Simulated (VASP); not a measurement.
Set up this calculation in VASP 6.6.1, as the native input.

```
Task                   : single point
Functional             : PBEsol
Potentials or basis    : VASP PAW PBE potentials, release 64 (V_sv, N)
Cutoff                 : 520 eV
k mesh                 : 18 × 18 × 8
Occupations            : gaussian, width 0.15 eV
Spin                   : no spin polarisation
Dipole correction      : no
Further INCAR settings : ALGO = Normal; EDIFF = 1e-06; NBANDS = 28
```

The structure of V2N3 lies in POSCAR:

```
V2N3
1.0
    2.7797869938      0.0000000000      0.0000000000
   -1.3898934969      2.4073661537      0.0000000000
    0.0000000000      0.0000000000      6.1963538749
V N
2 3
Direct
    0.6666666667      0.3333333333      0.3021155180
    0.3333333333      0.6666666667      0.6978844820
    0.0000000000      0.0000000000      0.4838614769
    0.0000000000      0.0000000000      0.0913013884
    0.0000000000      0.0000000000      0.8764215654
```

This cell differs from its parent crystal: all N atoms moved -0.100 Å, as atom 3 along Cartesian [0 0 1].

The input as run:

INCAR

```
ALGO     = Normal         # electronic algorithm
EDIFF    = 1E-6           # SCF threshold, eV
ENCUT    = 520            # plane-wave cutoff, eV
GGA      = PS             # functional
ISIF     = 2              # what is computed and relaxed
ISMEAR   = 0              # smearing method
LASPH    = True           # aspherical terms in the spheres
LCHARG   = True           # write CHGCAR
LELF     = True           # ELF
LREAL    = False          # projectors in reciprocal space
LVHAR    = True         
LWAVE    = False          # write WAVECAR
NBANDS   = 28             # bands
NELM     = 60             # most SCF steps
PREC     = Accurate       # precision mode
SIGMA    = 0.15           # smearing width, eV
```

KPOINTS

```
k-points
0
Gamma
  18 18 8
```

Potentials or basis: VASP PAW PBE potentials, release 64 (V_sv, N).

The run is started by

```bash
$ cat potpaw_PBE.64/V_sv/POTCAR potpaw_PBE.64/N/POTCAR > POTCAR
$ mpirun -np 1 vasp_std > vasp.out
```

Results of the run:

The pressure is 3.4 GPa, the largest force is 2.823 eV/Å and the band gap on the k mesh is zero (an odd number of electrons rules out a gap without spin polarisation).

Caveat: the cell differs from its parent crystal (all N atoms moved -0.100 Å, as atom 3 along Cartesian [0 0 1]); the cell stands under pressure; the PAW data sets were made with another functional, which shifts forces and pressure a little; the run has no spin polarisation.

Wall time 15 min on 1 thread of Intel Xeon 8259CL, on a shared host, peak memory 0.36 GiB.
